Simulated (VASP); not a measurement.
# Cs: single point with PBEsol

Crystal: Cs.

```xyz
2
Lattice="5.3278 0.0000 0.0000 -2.6639 4.6140 0.0000 0.0000 0.0000 8.8348" Properties=species:S:1:pos:R:3 pbc="T T T"
Cs    0.0000    3.0760    2.2087
Cs    2.6639    1.5380    6.6261
```

This isn't the form of Cs at room conditions, which is bcc.

```
Program             : VASP 6.6.1
Task                : single point
Functional          : PBEsol
Potentials or basis : VASP PAW PBE potentials, release 64 (Cs_sv)
Cutoff              : 500 eV
k mesh              : 5 × 5 × 3
Occupations         : gaussian, width 0.05 eV
Spin                : no spin polarisation
```

- Pressure: 0.0 GPa
- Band gap on the k mesh: zero (bands 9 and 10 overlap by 1.05 eV)

Levels at points of the mesh, in eV from the Fermi level:
```tsv
k point	band 7	band 8	band 9	band 10	band 11	band 12
(0.00, 0.00, 0.00)	-10.65	-10.65	-1.87	-0.21	0.66	2.27
```

It took 23 s on 1 thread of Intel Xeon 8481C, on a shared host, peak memory 0.29 GiB.

Caveat: the PAW data sets were made with another functional, which shifts forces and pressure a little; spin-orbit coupling is left out, which moves the levels of the heavy elements.
